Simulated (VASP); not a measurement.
# ZnCd3Se2S2 (P-4m2) in VASP: single point with PBE

Aim: the single point of ZnCd3Se2S2 with PBE.

Everything below comes from runs of VASP 6.6.1. Logs are shortened: lines on timing, memory, paths and dates and some standing lists are left out, and cuts for length are marked.

## Step 1: The cell of the first run

It takes space group P-4m2 (No. 115, tetragonal). The conventional cell has a = 4.221 Å, b = 4.221 Å, c = 11.777 Å, α = 90.00°, β = 90.00°, γ = 90.00°. Zn (site symmetry -4m2) has 4 S at 2.42 Å within 3.2 Å. Within 3.4 Å of Cd (site symmetry 2mm) lie 2 S at 2.57 Å and 2 Se at 2.66 Å. Cd (site symmetry -4m2) has 4 Se at 2.66 Å within 3.5 Å. Se (site symmetry 2mm) has 4 Cd at 2.66 Å within 3.5 Å. S (site symmetry 2mm) has 2 Zn at 2.42 Å and 2 Cd at 2.57 Å within 3.2 Å.

## Step 2: Single point, PBE

INCAR reads:

```
SYSTEM = ZnCd3Se2S2
  PREC = Accurate
  ENCUT = 500
  EDIFF = 1E-6
  ISMEAR = 0
  SIGMA = 0.15
  LREAL = .FALSE.
  LASPH = .TRUE.
  NELM = 120
  ALGO = Normal
  ISIF = 2
  LWAVE = .FALSE.
  LCHARG = .FALSE.
  GGA = PE
  NBANDS = 46
  GGA_COMPAT = .FALSE.
```

KPOINTS reads:

```
regular mesh
0
G
  3 3 1
  0 0 0
```

POSCAR reads:

```
ZnCd3Se2S2
1.0
    4.2214202353      0.0000000000      0.0000000000
    0.0000000000      4.2214202353      0.0000000000
    0.0000000000      0.0000000000     11.7768112612
Zn Cd Se S
1 3 2 2
Direct
    0.0000000000      0.0000000000      0.0000000000
    0.5000000000      0.5000000000      0.7748284354
    0.5000000000      0.5000000000      0.2251715646
    0.0000000000      0.0000000000      0.5000000000
    0.5000000000      0.0000000000      0.6374526425
    0.0000000000      0.5000000000      0.3625473575
    0.0000000000      0.5000000000      0.8999497889
    0.5000000000      0.0000000000      0.1000502111
```

Potentials or basis: VASP PAW PBE potentials, release 64 (Zn, Cd, Se, S).

Run with:

```console
> cat potpaw_PBE.64/Zn/POTCAR potpaw_PBE.64/Cd/POTCAR potpaw_PBE.64/Se/POTCAR potpaw_PBE.64/S/POTCAR > POTCAR
> mpirun -np 1 vasp_std > vasp.out
```

OUTCAR:

```text
SYSTEM = ZnCd3Se2S2
   PREC = Accurate
   ENCUT = 500
   EDIFF = 1E-6
   ISMEAR = 0
   LREAL = .FALSE.
   LASPH = .TRUE.
   NELM = 120
   ISIF = 2
   GGA = PE

 ion  position               nearest neighbor table
   1  0.000  0.000  0.000-   7 2.42   8 2.42   7 2.42   8 2.42
   2  0.500  0.500  0.775-   7 2.57   7 2.57   5 2.66   5 2.66
   3  0.500  0.500  0.225-   8 2.57   8 2.57   6 2.66   6 2.66
   4  0.000  0.000  0.500-   5 2.66   6 2.66   6 2.66   5 2.66
   5  0.500  0.000  0.637-   2 2.66   2 2.66   4 2.66   4 2.66
   6  0.000  0.500  0.363-   3 2.66   3 2.66   4 2.66   4 2.66
   7  0.000  0.500  0.900-   1 2.42   1 2.42   2 2.57   2 2.57
   8  0.500  0.000  0.100-   1 2.42   1 2.42   3 2.57   3 2.57

  LATTYP: Found a simple tetragonal cell.
 ALAT       =     4.2214202353
 C/A-ratio  =     2.7897746741

  Lattice vectors:

 A1 = (   4.2214202353,   0.0000000000,   0.0000000000)
 A2 = (   0.0000000000,   4.2214202353,   0.0000000000)
 A3 = (   0.0000000000,   0.0000000000,  11.7768112612)

Analysis of symmetry for initial positions (statically):
=====================================================================
 Subroutine PRICEL returns:
 Original cell was already a primitive cell.

 Routine SETGRP: Setting up the symmetry group for a
 simple tetragonal supercell.

 Subroutine GETGRP returns: Found  8 space group operations
 (whereof  8 operations were pure point group operations)
 out of a pool of 16 trial point group operations.

The static configuration has the point symmetry D_2d.

Analysis of symmetry for dynamics (positions and initial velocities):
=====================================================================
 Subroutine PRICEL returns:
 Original cell was already a primitive cell.

 Routine SETGRP: Setting up the symmetry group for a
 simple tetragonal supercell.

 Subroutine GETGRP returns: Found  8 space group operations
 (whereof  8 operations were pure point group operations)
 out of a pool of 16 trial point group operations.

The dynamic configuration has the point symmetry D_2d.

 Subroutine INISYM returns: Found  8 space group operations
 (whereof  8 operations are pure point group operations),
 and found     1 'primitive' translations

----------------------------------------------------------------------------------------

                                     Primitive cell
[... 85 lines left out ...]
   IBRION =     -1    ionic relax: 0-MD 1-quasi-New 2-CG
   NFREE  =      0    steps in history (QN), initial steepest desc. (CG)
   ISIF   =      2    stress and relaxation
   ISYM   =      2    0-nonsym 1-usesym 2-fastsym
   POTIM  = 0.5000    time-step for ionic-motion
   TEBEG  =    0.0;   TEEND  =   0.0 temperature during run
   PSTRESS=    0.0 pullay stress
   NELECT =      72.0000    total number of electrons
   NUPDOWN=      -1.0000    fix difference up-down
   EMIN   =  10.00;   EMAX   =-10.00  energy-range for DOS
   EFERMI =   0.00;   METHOD = LEGACY
   ISMEAR =     0;   SIGMA  =   0.15  broadening in eV -4-tet -1-fermi 0-gaus
   EFERMI_NEDOS =   21; number of points for ismear=-14 and -15
   IALGO  =     38    algorithm
   IMIX   =      4    mixing-type and parameters
     AMIX     =   0.40;   BMIX     =  1.00
     AMIX_MAG =   1.60;   BMIX_MAG =  1.00
  volume/ion in A,a.u.               =      26.23       177.03
  Fermi-wavevector in a.u.,A,eV,Ry     =   1.146051  2.165723 17.870347  1.313433
  Thomas-Fermi vector in A             =   2.282737
   LORBIT       =      0    0 simple, 1 ext, 2 COOP (PROOUT), +10 PAW based schemes
   GGA     = PE    functional components
   LHFCALC =     F    Hartree Fock is set to
   AEXX    =    0.0000 exact exchange contribution
   IVDW    =     0    specifies the selected vdW correction
   LEPSILON=     F    determine dielectric tensor
   LRPA    =     F    only Hartree local field effects (RPA)
 non-spin polarized calculation
 Gauss-broadening in eV      SIGMA  =   0.15
  energy-cutoff  :      500.00
  volume of cell :      209.87
 maximum number of plane-waves:      5347
 NGX is ok and might be reduce to    32

 number of electron      72.0000034 magnetization

 Free energy of the ion-electron system (eV)
  ---------------------------------------------------
  ext. energy  EPLUGINS =         0.00000000
  ---------------------------------------------------
  free energy    TOTEN  =       -23.51436400 eV

  energy without entropy =      -23.51433633  energy(sigma->0) =      -23.51435017

 E-fermi :   1.4316     XC(G=0):  -8.9174

 val. band max:        1.0292940864   @ k =   0.0000   0.0000   0.0000
 cond. band min:       1.8153106037   @ k =   0.0000   0.0000   0.0000
 fundamental gap:      0.7860165173
 Fermi energy:         1.4316225531

 k-point     1 :       0.0000    0.0000    0.0000
  band No.  band energies     occupation
      1     -11.5016      2.00000
      2     -11.1424      2.00000
      3     -11.0380      2.00000
      4     -10.7646      2.00000
      5      -6.7253      2.00000
      6      -6.7253      2.00000
[... 136 lines left out ...]
     45       7.3369      0.00000
     46       7.8341      0.00000

------------------------ aborting loop because EDIFF is reached ----------------------------------------

  FORCE on cell =-STRESS in cart. coord.  units (eV):
  Direction    XX          YY          ZZ          XY          YZ          ZX
  --------------------------------------------------------------------------------------
  -------------------------------------------------------------------------------------
  Total        0.4248337      0.4248337      0.2263754      0.0000000      0.0000000      0.0000000
  in kB        3.2432815      3.2432815      1.7282039      0.0000000      0.0000000      0.0000000
  external PRESSURE =       2.7382556 kB  Pullay stress =       0.0000000 kB

 VOLUME and BASIS-vectors are now :
 -----------------------------------------------------------------------------
  energy-cutoff  :      500.00
  volume of cell :      209.87
      direct lattice vectors                 reciprocal lattice vectors
     4.221420235  0.000000000  0.000000000     0.236887101  0.000000000  0.000000000
     0.000000000  4.221420235  0.000000000     0.000000000  0.236887101  0.000000000
     0.000000000  0.000000000 11.776811261     0.000000000  0.000000000  0.084912629

 POSITION                                       TOTAL-FORCE (eV/Angst)
 -----------------------------------------------------------------------------------
      0.00000      0.00000      0.00000         0.000000      0.000000      0.000000
      2.11071      2.11071      9.12501         0.000000     -0.000000      0.001777
      2.11071      2.11071      2.65180         0.000000      0.000000     -0.001777
      0.00000      0.00000      5.88841         0.000000      0.000000      0.000000
      2.11071      0.00000      7.50716         0.000000      0.000000      0.003704
      0.00000      2.11071      4.26965         0.000000      0.000000     -0.003704
      0.00000      2.11071     10.59854        -0.000000      0.000000      0.028044
      2.11071      0.00000      1.17827         0.000000      0.000000     -0.028044
 -----------------------------------------------------------------------------------
    total drift:                                0.000000     -0.000000     -0.000000

  FREE ENERGIE OF THE ION-ELECTRON SYSTEM (eV)
  ---------------------------------------------------
  free  energy   TOTEN  =       -23.5143640026 eV

  energy  without entropy=      -23.5143363318  energy(sigma->0) =      -23.51435017
```

It took 36 s on 1 thread of Intel Xeon 8481C, shared host; peak memory 0.29 GiB.

What came out:

- Free energy: -23.5144 eV
- Pressure: 0.3 GPa
- Largest force: 0.028 eV/Å
- Band gap on the k mesh: 0.79 eV

Forces on the atoms (eV/Å):
```
Zn   0.000  0.000  0.000
Cd   0.000  0.000  0.002
Cd   0.000  0.000 -0.002
Cd   0.000  0.000  0.000
Se   0.000  0.000  0.004
Se   0.000  0.000 -0.004
S    0.000  0.000  0.028
S    0.000  0.000 -0.028
```

Caveat: the k points lie up to 0.53 Å⁻¹ apart; semilocal functionals underestimate gaps, and a narrow one can read as zero.
